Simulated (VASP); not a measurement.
Runs of VASP 6.6.1 on Sr. The structure is that of space group Pm-3m (No. 221), or close to it. The cells are those of the table. This isn't the form of Sr at room conditions, which is fcc.

```tsv
cell	gap on the mesh (eV)	pressure (GPa)
a = 4.098 Å, 1 atom	none	-0.6
a = 4.048 Å, 1 atom	none	-0.5
a = 3.893 Å, 1 atom	none	(a)
a = 3.838 Å, 1 atom	none	0.6
```

Alike in all rows: task single point; level revPBE; potentials or basis VASP PAW PBE potentials, release 64 (Sr_sv); no spin polarisation; k mesh 13 × 13 × 13; cutoff (eV) 500; smearing fermi-dirac 0.1 eV.

Question: Estimate the missing entries.

Answer: (a) 0.2.

Caveats: the PAW data sets were made with another functional, which shifts forces and pressure a little.

A k mesh can miss the band edges, and the runs leave out spin-orbit coupling on Sr.

A gap of «none» marks levels without a gap at the run's occupations.

Run times: 4 timed runs behind this (revPBE single point) took 28 to 46 s of wall time each, on one MPI rank of Intel Xeon (Emerald Rapids) or Intel Xeon 8481C. Launch command: `mpirun -np 1 vasp_std > vasp.out`. The hosts were shared with other jobs.
